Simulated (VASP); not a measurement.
La, 1 atom in the cell. Symmetry: Im-3m, No. 229, cubic system. Conventional cell: a = 4.401 Å, b = 4.401 Å, c = 4.401 Å, α = 90.00°, β = 90.00°, γ = 90.00°. Within 5.0 Å of La (site symmetry m-3m) lie 14 La at 3.81 to 4.40 Å. This isn't the form of La at room conditions, which is double hcp.

| Item | Value |
| --- | --- |
| Program | VASP 6.6.1 |
| Task | single point |
| Functional | rpbe exchange, lyp correlation |
| Potentials or basis | VASP PAW PBE potentials, release 64 (La) |
| Cutoff | 500 eV |
| k mesh | 7 × 7 × 7 |
| Occupations | methfessel-paxton, width 0.05 eV |
| Spin | non-collinear spin, typed start |
| Starting moments | [[0.053, -0.053, -0.454]] μB |
| Dipole correction | no |
| Further INCAR settings | ALGO = Normal; EDIFF = 1e-06; NBANDS = 22 |

Potentials or basis: VASP PAW PBE potentials, release 64 (La).

Run with:

```bash
$ cat potpaw_PBE.64/La/POTCAR > POTCAR
$ mpirun -np 1 vasp_ncl > vasp.out
```

Hardware: 1 thread of Intel(R) Xeon(R) Platinum 8488C (Sapphire Rapids) (shared host).

Estimate the wall time of this run.

It took 9.3 min on 1 thread of Intel(R) Xeon(R) Platinum 8488C (Sapphire Rapids), on a shared host, peak memory 0.41 GiB. Counts: scf iterations 22, k points 172.
